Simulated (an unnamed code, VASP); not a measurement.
## Ir: VASP beside the unnamed code

POSCAR

```
Ir
1.0
    2.7513778946      0.0000000000      0.0000000000
   -1.3756889473      2.3827631521      0.0000000000
    0.0000000000      0.0000000000      4.4622900000
Ir
2
Direct
    0.3333333333      0.6666666667      0.2500000000
    0.6666666667      0.3333333333      0.7500000000
```

Contents of INCAR.step1:

```
SYSTEM = Ir
  PREC = Accurate
  ENCUT = 520
  EDIFF = 1E-5
  ISMEAR = -1
  SIGMA = 0.05
  LREAL = .FALSE.
  LASPH = .TRUE.
  NELM = 60
  ALGO = Normal
  ISIF = 2
  LWAVE = .TRUE.
  LCHARG = .FALSE.
  GGA = PE
  NBANDS = 16
```

INCAR.step2

```
SYSTEM = Ir
  PREC = Accurate
  ENCUT = 520
  EDIFF = 1E-6
  ISMEAR = -1
  SIGMA = 0.05
  LREAL = .FALSE.
  LASPH = .TRUE.
  NELM = 60
  ALGO = Normal
  ISIF = 2
  LWAVE = .FALSE.
  LCHARG = .FALSE.
  GGA = B3
  LHFCALC = .TRUE.
  AEXX = 0.2
  AGGAX = 0.72
  AGGAC = 0.81
  ALDAC = 0.19
  PRECFOCK = Normal
  ISTART = 1
  NBANDS = 16
```

KPOINTS

```
Automatic mesh
0
G
  6 6 3
  0 0 0
```

The input input:

```
crystal:
  lattice:
    - [2.7513778946, 0.0, 0.0]
    - [-1.3756889473, 2.3827631521, 0.0]
    - [0.0, 0.0, 4.46229]
  atoms:
    - { symbol: Ir, position: [0.3333333333, 0.6666666667, 0.25] }
    - { symbol: Ir, position: [0.6666666667, 0.3333333333, 0.75] }
hamiltonian:
  xc: b3lyp
  pseudopotentials: { kind: paw }
kpoints:
  mp_grid: { grid: [6, 6, 3] }
scf:
  occupations: { method: fermi_dirac, width: 0.05 }
output:
  forces: true
  stress: true
  eigenvalues: true
```

Alike in both runs: task single point; functional B3LYP; k mesh 6 × 6 × 3; occupations fermi-dirac, width 0.05 eV; no spin polarisation.

|  | VASP | unnamed code |
| --- | --- | --- |
| version | VASP 6.6.1 | unnamed code |
| potentials or method | VASP PAW PBE potentials, release 64 (Ir) | unnamed-code PAW |
| plane-wave cutoff (eV) | 520 | 420 |
| valence electrons in the cell | 18 | 34 |

The unnamed code gave:

```
gap on the k mesh at the Fermi level (eV)                     : none
pressure (GPa)                                                : 1.9
traceless stress, the component that is largest in VASP (GPa) : -10.03
```

Q: What did VASP give for the same quantities?

A: gap on the k mesh at the Fermi level (eV): none; pressure (GPa): 5.5; traceless stress, the component that is largest in VASP (GPa): -9.79.

VASP's potentials were made for PBE, not for B3LYP. A gap of «none» marks a metal or a gap that the smearing closes. VASP's potentials hold 18 valence electrons a cell and the unnamed code's 34, so a difference there can come from the potentials and not from the codes.

The k mesh is coarse, so the values compare programs but aren't converged. Neither program's run includes spin-orbit coupling.

Time and hardware:

- unnamed code: 6.9 s of wall time on 1 NVIDIA H100 GPU, with 2 threads of an AMD EPYC 7R13 (Zen 3).

Each run was timed once on a host shared with other jobs, which can slow it. A run may also have computed things that aren't shown. The unnamed code was a development build. These times show the scale of the cost.
